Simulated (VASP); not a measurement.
# Si (a cell with a defect) in VASP: single point with PBE

Aim: the single point of Si (a cell with a defect) with PBE.

Program: VASP 6.6.1. These are calculated values, not measurements. Logs are shortened: lines on timing, memory, paths and dates and some standing lists are left out, and cuts for length are marked.

### 1 The cell of the first run

The cell holds a defect, 17 atoms: a = 7.679 Å, b = 7.679 Å, c = 7.679 Å, α = 60.00°, β = 60.00°, γ = 60.00°.

### 2 Single point, PBE

INCAR reads:

```
SYSTEM = Si
  PREC = Accurate
  ENCUT = 400
  EDIFF = 1E-6
  ISMEAR = 0
  SIGMA = 0.05
  LREAL = .False.
  LASPH = .True.
  NELM = 120
  ALGO = Normal
  ISIF = 2
  LWAVE = .False.
  LCHARG = .True.
  GGA = PE
  LELF = .True.
  LVHAR = .True.
  NBANDS = 48
  GGA_COMPAT = .False.
```

KPOINTS reads:

```
Automatic mesh
0
Gamma
  2 2 2
  0 0 0
```

POSCAR reads:

```
Si
1.0
    0.0000000000      5.4300000000      5.4300000000
    5.4300000000      0.0000000000      5.4300000000
    5.4300000000      5.4300000000      0.0000000000
Si
17
Direct
    0.0089156538     -0.0260044199      0.0094627993
    0.1202325046      0.1153997238      0.1508223757
   -0.0539200737      0.0186088398      0.5185646409
    0.1202239411      0.1154119705      0.6153613260
    0.0089356354      0.5094818600      0.0094358195
    0.1830965930      0.6062686004      0.1062225599
    0.0089151013      0.5095088398      0.4739499079
    0.1202308471      0.6508649171      0.6153538674
    0.4920365562     -0.0019936464      0.0138676796
    0.6371130755      0.1110069982      0.1268736648
    0.4920250460     -0.0019935543      0.4979569061
    0.5675232044      0.1448114180      0.6447626151
    0.5616557090      0.4801111418     -0.0199382136
    0.6371286372      0.6269255064      0.1268767035
    0.4920355433      0.5139167587      0.4979574586
    0.6371119705      0.6269232044      0.6109578269
    0.0645235727      0.3124488029      0.8124103131
```

Potentials or basis: VASP PAW PBE potentials, release 64 (Si).

Started as:

```sh
$ cat potpaw_PBE.64/Si/POTCAR > POTCAR
$ mpirun -np 1 vasp_std > vasp.out
```

OUTCAR:

```text
SYSTEM = Si
   PREC = Accurate
   ENCUT = 400
   EDIFF = 1E-6
   ISMEAR = 0
   LREAL = .False.
   LASPH = .True.
   NELM = 120
   ISIF = 2
   GGA = PE

 ion  position               nearest neighbor table
   1  0.009  0.974  0.009-   6 2.33  10 2.33  17 2.40   2 2.47   4 2.47
   2  0.120  0.115  0.151-   3 2.33   9 2.33  17 2.40   1 2.47   5 2.47
   3  0.946  0.019  0.519-   2 2.33   4 2.33   8 2.33  12 2.37
   4  0.120  0.115  0.615-   3 2.33  11 2.33  17 2.40   7 2.47   1 2.47
   5  0.009  0.509  0.009-   6 2.33  14 2.33  17 2.40   8 2.47   2 2.47
   6  0.183  0.606  0.106-   1 2.33   7 2.33   5 2.33  13 2.37
   7  0.009  0.510  0.474-   6 2.33  16 2.33  17 2.40   8 2.47   4 2.47
   8  0.120  0.651  0.615-   3 2.33  15 2.33  17 2.40   7 2.47   5 2.47
   9  0.492  0.998  0.014-  14 2.33  10 2.33   2 2.33  12 2.34
  10  0.637  0.111  0.127-   9 2.33  11 2.33   1 2.33  13 2.34
  11  0.492  0.998  0.498-  16 2.33  10 2.33   4 2.33  12 2.34
  12  0.568  0.145  0.645-   9 2.34  15 2.34  11 2.34   3 2.37
  13  0.562  0.480  0.980-  14 2.34  16 2.34  10 2.34   6 2.37
  14  0.637  0.627  0.127-  15 2.33   9 2.33   5 2.33  13 2.34
  15  0.492  0.514  0.498-  14 2.33  16 2.33   8 2.33  12 2.34
  16  0.637  0.627  0.611-  15 2.33  11 2.33   7 2.33  13 2.34
  17  0.065  0.312  0.812-   4 2.40   1 2.40   2 2.40   7 2.40   5 2.40   8 2.40

  LATTYP: Found a face centered cubic cell.
 ALAT       =    10.8600000000

  Lattice vectors:

 A1 = (   0.0000000000,   5.4300000000,   5.4300000000)
 A2 = (   5.4300000000,   0.0000000000,   5.4300000000)
 A3 = (   5.4300000000,   5.4300000000,   0.0000000000)

Analysis of symmetry for initial positions (statically):
=====================================================================
 Subroutine PRICEL returns:
 Original cell was already a primitive cell.

 Routine SETGRP: Setting up the symmetry group for a
 face centered cubic supercell.

 Subroutine GETGRP returns: Found  2 space group operations
 (whereof  1 operations were pure point group operations)
 out of a pool of 48 trial point group operations.

The static configuration has the point symmetry C_1 .
 The point group associated with its full space group is C_1h.

Analysis of symmetry for dynamics (positions and initial velocities):
=====================================================================
 Subroutine PRICEL returns:
 Original cell was already a primitive cell.

 Routine SETGRP: Setting up the symmetry group for a
 face centered cubic supercell.

 Subroutine GETGRP returns: Found  2 space group operations
 (whereof  1 operations were pure point group operations)
 out of a pool of 48 trial point group operations.
[... 120 lines left out ...]
   ISYM   =      2    0-nonsym 1-usesym 2-fastsym
   POTIM  = 0.5000    time-step for ionic-motion
   TEBEG  =    0.0;   TEEND  =   0.0 temperature during run
   PSTRESS=    0.0 pullay stress
   NELECT =      68.0000    total number of electrons
   NUPDOWN=      -1.0000    fix difference up-down
   EMIN   =  10.00;   EMAX   =-10.00  energy-range for DOS
   EFERMI =   0.00;   METHOD = LEGACY
   ISMEAR =     0;   SIGMA  =   0.05  broadening in eV -4-tet -1-fermi 0-gaus
   EFERMI_NEDOS =   21; number of points for ismear=-14 and -15
   IALGO  =     38    algorithm
   IMIX   =      4    mixing-type and parameters
     AMIX     =   0.40;   BMIX     =  1.00
     AMIX_MAG =   1.60;   BMIX_MAG =  1.00
  volume/ion in A,a.u.               =      18.84       127.11
  Fermi-wavevector in a.u.,A,eV,Ry     =   0.976715  1.845724 12.979587  0.953973
  Thomas-Fermi vector in A             =   2.107356
   LORBIT       =      0    0 simple, 1 ext, 2 COOP (PROOUT), +10 PAW based schemes
   GGA     = PE    functional components
   LHFCALC =     F    Hartree Fock is set to
   AEXX    =    0.0000 exact exchange contribution
   IVDW    =     0    specifies the selected vdW correction
   LEPSILON=     F    determine dielectric tensor
   LRPA    =     F    only Hartree local field effects (RPA)
 non-spin polarized calculation
 Gauss-broadening in eV      SIGMA  =   0.05
  energy-cutoff  :      400.00
  volume of cell :      320.21
 maximum number of plane-waves:      5817
   NGX = 25   NGY = 25   NGZ = 25

 number of electron      68.0000000 magnetization

 Free energy of the ion-electron system (eV)
  ---------------------------------------------------
  ext. energy  EPLUGINS =         0.00000000
  ---------------------------------------------------
  free energy    TOTEN  =       -87.67454170 eV

  energy without entropy =      -87.66786150  energy(sigma->0) =      -87.67120160

 E-fermi :   6.7007     XC(G=0):  -9.6928

 val. band max:        6.6784831141   @ k =   0.5000   0.0000   0.0000
 cond. band min:       6.7399929031   @ k =   0.0000   0.0000   0.0000
 fundamental gap:      0.0615097890
 Fermi energy:         6.7007146061

 k-point     1 :       0.0000    0.0000    0.0000
  band No.  band energies     occupation
      1      -6.2128      2.00000
      2      -3.8762      2.00000
      3      -3.6313      2.00000
      4      -3.6312      2.00000
      5      -3.3749      2.00000
      6      -2.5230      2.00000
[... 283 lines left out ...]
     45      10.4051      0.00000
     46      10.4217      0.00000
 [bands above 46 left out]

------------------------ aborting loop because EDIFF is reached ----------------------------------------

  FORCE on cell =-STRESS in cart. coord.  units (eV):
  Direction    XX          YY          ZZ          XY          YZ          ZX
  --------------------------------------------------------------------------------------
  -------------------------------------------------------------------------------------
  Total        9.2783091      9.2769789      9.2769789      0.8430437     -0.8422290      0.8430436
  in kB       46.4247886     46.4181330     46.4181330      4.2182391     -4.2141627      4.2182385
  external PRESSURE =      46.4203515 kB  Pullay stress =       0.0000000 kB

 VOLUME and BASIS-vectors are now :
 -----------------------------------------------------------------------------
  energy-cutoff  :      400.00
  volume of cell :      320.21
      direct lattice vectors                 reciprocal lattice vectors
     0.000000000  5.430000000  5.430000000    -0.092081031  0.092081031  0.092081031
     5.430000000  0.000000000  5.430000000     0.092081031 -0.092081031  0.092081031
     5.430000000  5.430000000  0.000000000     0.092081031  0.092081031 -0.092081031

 POSITION                                       TOTAL-FORCE (eV/Angst)
 -----------------------------------------------------------------------------------
      5.34018      0.09980      5.33721         0.001343     -0.001546      0.004138
      1.44559      1.47183      1.27948        -0.001095     -0.003934      0.001401
      2.91685      7.95302      5.23826        -0.002945      0.002986      0.002986
      3.96810      3.99423      1.27950         0.003729      0.001113      0.001113
      2.81772      0.09976      2.81501        -0.003986     -0.001415     -0.001415
      3.86883      1.57100      4.28625         0.002992     -0.002767     -0.002767
[... 9 lines left out ...]
      6.72169      6.77702      6.86371         0.000266      0.000584     -0.000253
      6.10798      4.76175      2.04696         0.000777      0.000306      0.000306
 -----------------------------------------------------------------------------------
    total drift:                                0.000251      0.003427     -0.003245

  FREE ENERGIE OF THE ION-ELECTRON SYSTEM (eV)
  ---------------------------------------------------
  free  energy   TOTEN  =       -87.6745416985 eV

  energy  without entropy=      -87.6678615000  energy(sigma->0) =      -87.67120160
```

It took 2 min on 1 thread of Intel Xeon 8481C, shared host; peak memory 0.34 GiB.

Results:

* Free energy: -87.6745 eV
* Pressure: 4.6 GPa
* Largest force: 0.005 eV/Å
* Band gap on the k mesh: 0.06 eV

Forces in eV/Å, atoms in the order of the input:
```
Si   0.001 -0.002  0.004
Si  -0.001 -0.004  0.001
Si  -0.003  0.003  0.003
Si   0.004  0.001  0.001
Si  -0.004 -0.001 -0.001
Si   0.003 -0.003 -0.003
Si   0.001  0.004 -0.002
Si  -0.001  0.001 -0.004
Si   0.000 -0.001  0.000
Si   0.000  0.000  0.001
Si   0.001  0.000  0.000
Si   0.000  0.000  0.000
Si  -0.001  0.000  0.000
Si  -0.001  0.000  0.000
Si   0.000  0.000 -0.001
Si   0.000  0.001  0.000
Si   0.001  0.000  0.000
```

Stress tensor (GPa, compression positive):
```
 4.64  0.42  0.42
 0.42  4.64 -0.42
 0.42 -0.42  4.64
```

Caveat: the k points lie up to 0.50 Å⁻¹ apart.
